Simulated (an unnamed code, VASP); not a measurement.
**One calculation of Al2Cu, two programs**

```
CELL_PARAMETERS angstrom
-3.11695 3.11695 2.44128
3.11695 -3.11695 2.44128
3.11695 3.11695 -2.44128
ATOMIC_POSITIONS crystal
Al 0.15872 0.65872 0.81744
Al 0.65872 0.84128 0.50000
Al 0.84128 0.34128 0.18256
Al 0.34128 0.15872 0.50000
Cu 0.75000 0.75000 0.00000
Cu 0.25000 0.25000 0.00000
```

Alike in both runs: task single point; functional PBE; k mesh 10 × 10 × 10; occupations gaussian, width 0.15 eV; no spin polarisation.

|  | VASP | unnamed code |
| --- | --- | --- |
| version | VASP 6.6.1 | unnamed code |
| potentials or method | VASP PAW PBE potentials, release 64 (Al, Cu) | scalar-relativistic, plane waves, PAW |
| plane-wave cutoff (eV) | 520 | 520 |
| valence electrons in the cell | 34 | 50 |

```tsv
	VASP	unnamed code	unnamed code less VASP
gap on the k mesh at the Fermi level (eV)	none	none	-
pressure (GPa)	-5.0	-5.1	-0.08
traceless stress, the component that is largest in VASP (GPa)	2.28	2.27	-0.018
rms of the force components (eV/Å)	0.020	0.018	-0.0019
```

Atom by atom the forces differ by 0.002 eV/Å (rms over components). A gap of «none» marks a metal or a gap that the smearing closes. VASP's potentials hold 34 valence electrons a cell and the unnamed code's 50, so a difference there can come from the potentials and not from the codes.

Run times:

|  | VASP | unnamed code |
| --- | --- | --- |
| wall time | not given | 3.9 s |
| run on | 1 core | 4 threads |
| processor | AMD EPYC 7R43 (Zen 3) | Intel Xeon 6975P-C (Granite Rapids) |
| launch command | `mpirun -np 1 vasp_std > vasp.out` | `dft run input.yaml --threads 4 --pin off --max-ram 8192MiB --backend cpu --events-out ev --progress --plain --runs-dir out` |

Each run was timed once on a host shared with other jobs, which can slow it. A time includes anything else that the run computed. The unnamed code was a development build.
